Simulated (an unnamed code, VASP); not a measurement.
# Ir: VASP beside the unnamed code

```
Ir
1.0
     2.63517    0.00000    0.00000
    -1.31759    2.28213    0.00000
     0.00000    0.00000    2.58327
Ir
1
Direct
  0.00000 0.00000 0.00000
```

Alike in both runs: functional r2SCAN; k mesh 9 × 9 × 8; occupations gaussian, width 0.1 eV; no spin polarisation.

The unnamed code relaxed the structure, and its values are those at the end. VASP's run is a single point on that final structure, the one shown.

```csv
,VASP,unnamed code
version,VASP 6.6.1,unnamed code
potentials or method,"VASP PAW PBE potentials, release 64 (Ir)","scalar-relativistic, plane waves, PAW"
plane-wave cutoff (eV),520,500
valence electrons in the cell,9,17
```

The unnamed code gave:

```
gap on the k mesh at the Fermi level (eV) : none
pressure (GPa)                            : 0.0
```

Estimate VASP's values.

gap on the k mesh at the Fermi level (eV): none; pressure (GPa): 1.9.

VASP's potentials were made for PBE, not for r2SCAN. A gap of «none» marks a metal or a gap that the smearing closes. With one functional, cell and mesh, what is left measures potentials, basis and numerics. VASP's potentials hold 9 valence electrons a cell and the unnamed code's 17, so a difference there can come from the potentials and not from the codes.

Neither program's run includes spin-orbit coupling.
